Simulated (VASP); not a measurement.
# AsSe3 (P-31m) in VASP: a series of runs

The runs below take AsSe3 through single point, with PBE.

Everything below comes from runs of VASP 6.6.1. Logs are shortened: lines on timing, memory, paths and dates and some standing lists are left out, and cuts for length are marked.

## (1) The cell of the first run

Symmetry: P-31m, No. 162, trigonal system. Conventional cell: a = 7.182 Å, b = 7.182 Å, c = 5.111 Å, α = 90.00°, β = 90.00°, γ = 120.00°. Within 3.7 Å of As (site symmetry 32) lie 6 Se at 2.77 Å. Within 3.4 Å of Se (site symmetry m) lie 3 Se at 2.39 to 3.32 Å and 2 As at 2.77 Å.

The cell was generated, and may not be a known phase.

## (2) Single point, PBE

INCAR reads:

```
PREC     = Accurate       # precision mode
ENCUT    = 500            # plane-wave cutoff, eV
EDIFF    = 1E-6           # SCF threshold, eV
ISMEAR   = 0              # smearing method
SIGMA    = 0.1            # smearing width, eV
LREAL    = F              # projectors in reciprocal space
LASPH    = T              # aspherical terms in the spheres
NELM     = 120            # most SCF steps
ALGO     = Normal         # electronic algorithm
ISIF     = 2              # what is computed and relaxed
LWAVE    = F              # write WAVECAR
LCHARG   = F              # write CHGCAR
GGA      = PE             # functional
NBANDS   = 33             # bands
GGA_COMPAT= F
```

KPOINTS reads:

```
Automatic mesh
0
Gamma
  3 3 4
```

POSCAR reads:

```
AsSe3
1.0
    7.1819297489      0.0000000000      0.0000000000
   -3.5909648744      6.2197336107      0.0000000000
    0.0000000000      0.0000000000      5.1112827976
As Se
2 6
Direct
    0.6666666667      0.3333333333      0.5000000000
    0.3333333333      0.6666666667      0.5000000000
    0.6099745971      0.6099745971      0.1748707098
    0.0000000000      0.6099745971      0.8251292902
    0.6099745971      0.0000000000      0.8251292902
    0.3900254029      0.3900254029      0.8251292902
    0.0000000000      0.3900254029      0.1748707098
    0.3900254029      0.0000000000      0.1748707098
```

Potentials or basis: VASP PAW PBE potentials, release 64 (As, Se).

Launch:

```sh
cat potpaw_PBE.64/As/POTCAR potpaw_PBE.64/Se/POTCAR > POTCAR
mpirun -np 1 vasp_std > vasp.out
```

OUTCAR:

```text
PREC = Accurate
   ENCUT = 500
   EDIFF = 1E-6
   ISMEAR = 0
   LREAL = F
   LASPH = T
   NELM = 120
   ISIF = 2
   GGA = PE

 ion  position               nearest neighbor table
   1  0.667  0.333  0.500-   5 2.77   7 2.77   8 2.77   4 2.77   3 2.77   6 2.77
   2  0.333  0.667  0.500-   8 2.77   4 2.77   5 2.77   7 2.77   6 2.77   3 2.77
   3  0.610  0.610  0.175-   6 2.39   1 2.77   2 2.77
   4  0.000  0.610  0.825-   7 2.39   2 2.77   1 2.77
   5  0.610  0.000  0.825-   8 2.39   1 2.77   2 2.77
   6  0.390  0.390  0.825-   3 2.39   2 2.77   1 2.77
   7  0.000  0.390  0.175-   4 2.39   1 2.77   2 2.77
   8  0.390  0.000  0.175-   5 2.39   2 2.77   1 2.77

  LATTYP: Found a hexagonal cell.
 ALAT       =     7.1819297489
 C/A-ratio  =     0.7116865489

  Lattice vectors:

 A1 = (   7.1819297489,   0.0000000000,   0.0000000000)
 A2 = (  -3.5909648744,   6.2197336107,   0.0000000000)
 A3 = (   0.0000000000,   0.0000000000,   5.1112827976)

Analysis of symmetry for initial positions (statically):
=====================================================================
 Subroutine PRICEL returns:
 Original cell was already a primitive cell.

 Routine SETGRP: Setting up the symmetry group for a
 hexagonal supercell.

 Subroutine GETGRP returns: Found 12 space group operations
 (whereof 12 operations were pure point group operations)
 out of a pool of 24 trial point group operations.

The static configuration has the point symmetry D_3d.

Analysis of symmetry for dynamics (positions and initial velocities):
=====================================================================
 Subroutine PRICEL returns:
 Original cell was already a primitive cell.

 Routine SETGRP: Setting up the symmetry group for a
 hexagonal supercell.

 Subroutine GETGRP returns: Found 12 space group operations
 (whereof 12 operations were pure point group operations)
 out of a pool of 24 trial point group operations.

The dynamic configuration has the point symmetry D_3d.

 Subroutine INISYM returns: Found 12 space group operations
 (whereof 12 operations are pure point group operations),
 and found     1 'primitive' translations

----------------------------------------------------------------------------------------

                                     Primitive cell

  volume of cell :     228.3194

  direct lattice vectors                    reciprocal lattice vectors
     7.181929749  0.000000000  0.000000000     0.139238343  0.080389295  0.000000000
    -3.590964874  6.219733611  0.000000000     0.000000000  0.160778590  0.000000000
     0.000000000  0.000000000  5.111282798     0.000000000  0.000000000  0.195645602

  length of vectors
     7.181929749  7.181929749  5.111282798     0.160778590  0.160778590  0.195645602

  position of ions in fractional coordinates (direct lattice)
     0.666666667  0.333333333  0.500000000
     0.333333333  0.666666667  0.500000000
     0.609974597  0.609974597  0.174870710
     0.000000000  0.609974597  0.825129290
     0.609974597  0.000000000  0.825129290
     0.390025403  0.390025403  0.825129290
     0.000000000  0.390025403  0.174870710
     0.390025403  0.000000000  0.174870710

  ion indices of the primitive-cell ions
   primitive index   ion index
                 1           1
                 2           2
                 3           3
                 4           4
                 5           5
                 6           6
                 7           7
                 8           8

----------------------------------------------------------------------------------------

 KPOINTS: Automatic mesh

Automatic generation of k-mesh.
 Grid dimensions read from file:
 generate k-points for:    3    3    4

 Generating k-lattice:

  Cartesian coordinates                     Fractional coordinates (reciprocal lattice)
     0.046412781  0.026796432  0.000000000     0.333333333  0.000000000  0.000000000
     0.000000000  0.053592863  0.000000000     0.000000000  0.333333333  0.000000000
     0.000000000  0.000000000  0.048911401     0.000000000  0.000000000  0.250000000

  Length of vectors
     0.053592863  0.053592863  0.048911401

  Shift w.r.t. Gamma in fractional coordinates (k-lattice)
     0.000000000  0.000000000  0.000000000

 Subroutine IBZKPT returns following result:
 ===========================================

 Found     10 irreducible k-points:

 Following reciprocal coordinates:
            Coordinates               Weight
  0.000000  0.000000  0.000000      1.000000
  0.333333  0.000000  0.000000      6.000000
  0.333333  0.333333  0.000000      2.000000
  0.000000  0.000000  0.250000      2.000000
  0.333333  0.000000  0.250000     12.000000
  0.333333  0.333333  0.250000      2.000000
 -0.333333 -0.333333  0.250000      2.000000
  0.000000  0.000000  0.500000      1.000000
  0.333333  0.000000  0.500000      6.000000
  0.333333  0.333333  0.500000      2.000000
   k-points           NKPTS =     10   k-points in BZ     NKDIM =     10   number of bands    NBANDS=     33
   number of dos      NEDOS =    301   number of ions     NIONS =      8
   total plane-waves  NPLWV = 116640
   dimension x,y,z NGX =    54 NGY =   54 NGZ =   40
   dimension x,y,z NGXF=   108 NGYF=  108 NGZF=   80
   ions per type =               2   6
   NGX,Y,Z   is equivalent  to a cutoff of  12.50, 12.50, 13.01 a.u.
   NGXF,Y,Z  is equivalent  to a cutoff of  25.00, 25.00, 26.02 a.u.
 SYSTEM =  unknown system
   PREC   = accura    normal or accurate (medium, high low for compatibility)
   ISTART =      0    job   : 0-new  1-cont  2-samecut
   ICHARG =      2    charge: 1-file 2-atom 10-const
   ISPIN  =      1    spin polarized calculation?
   LNONCOLLINEAR =      F non collinear calculations
   LSORBIT =      F    spin-orbit coupling
   LASPH  =      T    aspherical Exc in radial PAW
   ENCUT  =  500.0 eV  36.75 Ry    6.06 a.u.  13.09 13.09  9.32*2*pi/ulx,y,z
   NELM   =    120;   NELMIN=  2; NELMDL= -5     # of ELM steps
   EDIFF  = 0.1E-05   stopping-criterion for ELM
   LREAL  =      F    real-space projection
   EDIFFG = 0.1E-04   stopping-criterion for IOM
   NSW    =      0    number of steps for IOM
   IBRION =     -1    ionic relax: 0-MD 1-quasi-New 2-CG
   NFREE  =      0    steps in history (QN), initial steepest desc. (CG)
   ISIF   =      2    stress and relaxation
   ISYM   =      2    0-nonsym 1-usesym 2-fastsym
   POTIM  = 0.5000    time-step for ionic-motion
   TEBEG  =    0.0;   TEEND  =   0.0 temperature during run
   PSTRESS=    0.0 pullay stress
   NELECT =      46.0000    total number of electrons
   NUPDOWN=      -1.0000    fix difference up-down
   EMIN   =  10.00;   EMAX   =-10.00  energy-range for DOS
   EFERMI =   0.00;   METHOD = LEGACY
   ISMEAR =     0;   SIGMA  =   0.10  broadening in eV -4-tet -1-fermi 0-gaus
   EFERMI_NEDOS =   21; number of points for ismear=-14 and -15
   IALGO  =     38    algorithm
   IMIX   =      4    mixing-type and parameters
     AMIX     =   0.40;   BMIX     =  1.00
     AMIX_MAG =   1.60;   BMIX_MAG =  1.00
  volume/ion in A,a.u.               =      28.54       192.60
  Fermi-wavevector in a.u.,A,eV,Ry     =   0.959724  1.813616 12.531928  0.921071
  Thomas-Fermi vector in A             =   2.088946
   LORBIT       =      0    0 simple, 1 ext, 2 COOP (PROOUT), +10 PAW based schemes
   GGA     = PE    functional components
   LHFCALC =     F    Hartree Fock is set to
   AEXX    =    0.0000 exact exchange contribution
   IVDW    =     0    specifies the selected vdW correction
   LEPSILON=     F    determine dielectric tensor
   LRPA    =     F    only Hartree local field effects (RPA)
 non-spin polarized calculation
 Gauss-broadening in eV      SIGMA  =   0.10
  energy-cutoff  :      500.00
  volume of cell :      228.32
 maximum number of plane-waves:      5829
 NGX is ok and might be reduce to    54

 number of electron      46.0000006 magnetization

 Free energy of the ion-electron system (eV)
  ---------------------------------------------------
  ext. energy  EPLUGINS =         0.00000000
  ---------------------------------------------------
  free energy    TOTEN  =       -29.44302746 eV

  energy without entropy =      -29.42199314  energy(sigma->0) =      -29.43251030

 E-fermi :   2.8654     XC(G=0):  -8.4779

 val. band max:        2.8653675408   @ k =   0.3333   0.0000   0.5000
 cond. band min:       2.8808165078   @ k =  -0.3333  -0.3333   0.2500
 fundamental gap:      0.0154489670
 Fermi energy:         2.8654352031

 k-point     1 :       0.0000    0.0000    0.0000
  band No.  band energies     occupation
      1     -12.7591      2.00000
      2     -11.5498      2.00000
      3     -11.5498      2.00000
      4      -9.0671      2.00000
      5      -9.0671      2.00000
      6      -8.9687      2.00000
[... 25 lines left out ...]
     32       7.3878      0.00000
     33       7.4910      0.00000

 k-point     2 :       0.3333    0.0000    0.0000
  band No.  band energies     occupation
      1     -12.5616      2.00000
      2     -11.9001      2.00000
      3     -11.5736      2.00000
      4      -9.0646      2.00000
      5      -9.0024      2.00000
      6      -8.9593      2.00000
[... 25 lines left out ...]
     32       7.1049      0.00000
     33       7.2145      0.00000
[... 250 lines left out ...]
     32       5.7371      0.00000
     33       8.2032      0.00000

 k-point    10 :       0.3333    0.3333    0.5000
  band No.  band energies     occupation
      1     -11.7947      2.00000
      2     -11.7947      2.00000
      3     -11.3914      2.00000
      4     -10.2954      2.00000
      5     -10.2954      2.00000
      6      -9.3678      2.00000
[... 25 lines left out ...]
     32       5.7392      0.00000
     33       8.2764      0.00000

------------------------ aborting loop because EDIFF is reached ----------------------------------------

  FORCE on cell =-STRESS in cart. coord.  units (eV):
  Direction    XX          YY          ZZ          XY          YZ          ZX
  --------------------------------------------------------------------------------------
  -------------------------------------------------------------------------------------
  Total        0.9130833      0.9130833      0.3818480      0.0000000      0.0000000      0.0000000
  in kB        6.4073456      6.4073456      2.6795280      0.0000000      0.0000000      0.0000000
  external PRESSURE =       5.1647398 kB  Pullay stress =       0.0000000 kB

 VOLUME and BASIS-vectors are now :
 -----------------------------------------------------------------------------
  energy-cutoff  :      500.00
  volume of cell :      228.32
      direct lattice vectors                 reciprocal lattice vectors
     7.181929749  0.000000000  0.000000000     0.139238343  0.080389295  0.000000000
    -3.590964874  6.219733611  0.000000000     0.000000000  0.160778590  0.000000000
     0.000000000  0.000000000  5.111282798     0.000000000  0.000000000  0.195645602

 POSITION                                       TOTAL-FORCE (eV/Angst)
 -----------------------------------------------------------------------------------
      3.59096      2.07324      2.55564        -0.000000     -0.000000     -0.000000
     -0.00000      4.14649      2.55564        -0.000000      0.000000     -0.000000
      2.19040      3.79388      0.89381         0.003027      0.005242     -0.057095
     -2.19040      3.79388      4.21747        -0.003027      0.005242      0.057095
      4.38079      0.00000      4.21747         0.006053     -0.000000      0.057095
      1.40057      2.42585      4.21747        -0.003027     -0.005242      0.057095
     -1.40057      2.42585      0.89381         0.003027     -0.005242     -0.057095
      2.80114      0.00000      0.89381        -0.006053      0.000000     -0.057095
 -----------------------------------------------------------------------------------
    total drift:                                0.000000      0.000000     -0.000000

  FREE ENERGIE OF THE ION-ELECTRON SYSTEM (eV)
  ---------------------------------------------------
  free  energy   TOTEN  =       -29.4430274577 eV

  energy  without entropy=      -29.4219931402  energy(sigma->0) =      -29.43251030
```

Wall time 2.1 min (1 thread of Intel Xeon 8481C, shared host); peak memory 0.35 GiB.

What came out:

```yaml
Free_energy: -29.4430 eV
Pressure: 0.5 GPa
Largest_force: 0.057 eV/Å
Band_gap_on_the_k_mesh: zero (bands 23 and 24 overlap by 0.55 eV)
```

Forces on the atoms (eV/Å):
```
As   0.000  0.000  0.000
As   0.000  0.000  0.000
Se   0.003  0.005 -0.057
Se  -0.003  0.005  0.057
Se   0.006  0.000  0.057
Se  -0.003 -0.005  0.057
Se   0.003 -0.005 -0.057
Se  -0.006  0.000 -0.057
```

Levels at points of the mesh, in eV from the Fermi level:
| k point | band 20 | band 21 | band 22 | band 23 | band 24 | band 25 | band 26 | band 27 |
| --- | --- | --- | --- | --- | --- | --- | --- | --- |
| (0.00, 0.00, 0.00) | -2.77 | -1.71 | -1.71 | -1.39 | 0.03 | 0.03 | 1.73 | 2.16 |
| (0.00, 0.00, 0.50) | -1.24 | -0.15 | -0.15 | 0.44 | 0.65 | 0.69 | 0.77 | 0.77 |

## (3) Single point, PBE

INCAR reads:

```
  PREC = Accurate
  ENCUT = 500
  EDIFF = 1E-6
  ISMEAR = 0
  SIGMA = 0.2
  LREAL = False
  LASPH = True
  NELM = 120
  ALGO = Normal
  ISIF = 2
  LWAVE = False
  LCHARG = True
  GGA = PE
  LELF = True
  LVHAR = True
  NBANDS = 33
  GGA_COMPAT = False
```

KPOINTS reads:

```
regular mesh
0
Gamma
  3 3 3
```

Edit POSCAR of step 2 so:

```diff
@@ -2,4 +2,4 @@
 1.0
-    7.1819297489      0.0000000000      0.0000000000
-   -3.5909648744      6.2197336107      0.0000000000
+    7.1819297489      0.0000000034      0.0000000000
+   -3.5909648774      6.2197336090      0.0000000000
     0.0000000000      0.0000000000      5.1112827976
```

Potentials or basis: VASP PAW PBE potentials, release 64 (As, Se).

Launch:

```sh
cat potpaw_PBE.64/As/POTCAR potpaw_PBE.64/Se/POTCAR > POTCAR
mpirun -np 1 vasp_std > vasp.out
```

OUTCAR:

```text
PREC = Accurate
   ENCUT = 500
   EDIFF = 1E-6
   ISMEAR = 0
   LREAL = False
   LASPH = True
   NELM = 120
   ISIF = 2
   GGA = PE

 ion  position               nearest neighbor table
   1  0.667  0.333  0.500-   5 2.77   7 2.77   8 2.77   4 2.77   3 2.77   6 2.77
   2  0.333  0.667  0.500-   8 2.77   4 2.77   5 2.77   7 2.77   6 2.77   3 2.77
   3  0.610  0.610  0.175-   6 2.39   1 2.77   2 2.77
   4  0.000  0.610  0.825-   7 2.39   2 2.77   1 2.77
[... 449 lines left out ...]
  Total        0.7812848      0.7812848      0.2525653     -0.0000000      0.0000000     -0.0000000
  in kB        5.4824806      5.4824806      1.7723170     -0.0000000      0.0000000     -0.0000000
  external PRESSURE =       4.2457594 kB  Pullay stress =       0.0000000 kB

 VOLUME and BASIS-vectors are now :
 -----------------------------------------------------------------------------
  energy-cutoff  :      500.00
  volume of cell :      228.32
      direct lattice vectors                 reciprocal lattice vectors
     7.181929749  0.000000003  0.000000000     0.139238343  0.080389295  0.000000000
    -3.590964877  6.219733609  0.000000000    -0.000000000  0.160778590  0.000000000
     0.000000000  0.000000000  5.111282798     0.000000000  0.000000000  0.195645602

 POSITION                                       TOTAL-FORCE (eV/Angst)
 -----------------------------------------------------------------------------------
      3.59096      2.07324      2.55564         0.000000     -0.000000      0.000000
     -0.00000      4.14649      2.55564         0.000000     -0.000000      0.000000
      2.19040      3.79388      0.89381        -0.015438     -0.026739      0.029473
     -2.19040      3.79388      4.21747         0.015438     -0.026739     -0.029473
      4.38079      0.00000      4.21747        -0.030875     -0.000000     -0.029473
      1.40057      2.42585      4.21747         0.015438      0.026739     -0.029473
     -1.40057      2.42585      0.89381        -0.015438      0.026739      0.029473
      2.80114      0.00000      0.89381         0.030875      0.000000      0.029473
 -----------------------------------------------------------------------------------
    total drift:                                0.000000      0.000000     -0.000000

  FREE ENERGIE OF THE ION-ELECTRON SYSTEM (eV)
  ---------------------------------------------------
  free  energy   TOTEN  =       -29.5039997563 eV

  energy  without entropy=      -29.4121761384  energy(sigma->0) =      -29.45808795
```

OSZICAR:

```text
N       E                     dE             d eps       ncg     rms          rms(c)
DAV:   1     0.246355708712E+03    0.24636E+03   -0.17678E+04   462   0.113E+03
DAV:   2    -0.659760216381E+01   -0.25295E+03   -0.24200E+03   640   0.189E+02
DAV:   3    -0.293778128465E+02   -0.22780E+02   -0.22148E+02   579   0.606E+01
DAV:   4    -0.297973497252E+02   -0.41954E+00   -0.41702E+00   536   0.916E+00
DAV:   5    -0.298047818659E+02   -0.74321E-02   -0.74266E-02   577   0.118E+00    0.895E+00
DAV:   6    -0.295485467971E+02    0.25624E+00   -0.26705E-01   537   0.247E+00    0.547E+00
DAV:   7    -0.295045880763E+02    0.43959E-01   -0.16954E-01   527   0.172E+00    0.156E+00
DAV:   8    -0.295028720748E+02    0.17160E-02   -0.15193E-02   580   0.570E-01    0.185E-01
DAV:   9    -0.295033650497E+02   -0.49297E-03   -0.21088E-03   520   0.213E-01    0.860E-02
DAV:  10    -0.295038711905E+02   -0.50614E-03   -0.63944E-04   551   0.107E-01    0.304E-02
DAV:  11    -0.295039777004E+02   -0.10651E-03   -0.15551E-04   553   0.538E-02    0.141E-02
DAV:  12    -0.295039884418E+02   -0.10741E-04   -0.15265E-05   562   0.175E-02    0.759E-03
DAV:  13    -0.295039981938E+02   -0.97520E-05   -0.19412E-05   494   0.180E-02    0.279E-03
DAV:  14    -0.295039992225E+02   -0.10287E-05   -0.16929E-06   505   0.596E-03    0.147E-03
DAV:  15    -0.295039997563E+02   -0.53374E-06   -0.65595E-07   349   0.378E-03
   1 F= -.29504000E+02 E0= -.29458088E+02  d E =-.918236E-01
```

Wall time 84 s (1 thread of Intel Xeon (Emerald Rapids), shared host); peak memory 0.34 GiB.

Results:

```yaml
Free_energy: -29.5040 eV
Pressure: 0.4 GPa
Largest_force: 0.043 eV/Å
Band_gap_on_the_k_mesh: zero (bands 23 and 24 overlap by 0.16 eV)
```

Forces on the atoms (eV/Å):
```
As   0.000  0.000  0.000
As   0.000  0.000  0.000
Se  -0.015 -0.027  0.029
Se   0.015 -0.027 -0.029
Se  -0.031  0.000 -0.029
Se   0.015  0.027 -0.029
Se  -0.015  0.027  0.029
Se   0.031  0.000  0.029
```

Caveat: the k points lie up to 0.41 Å⁻¹ apart.
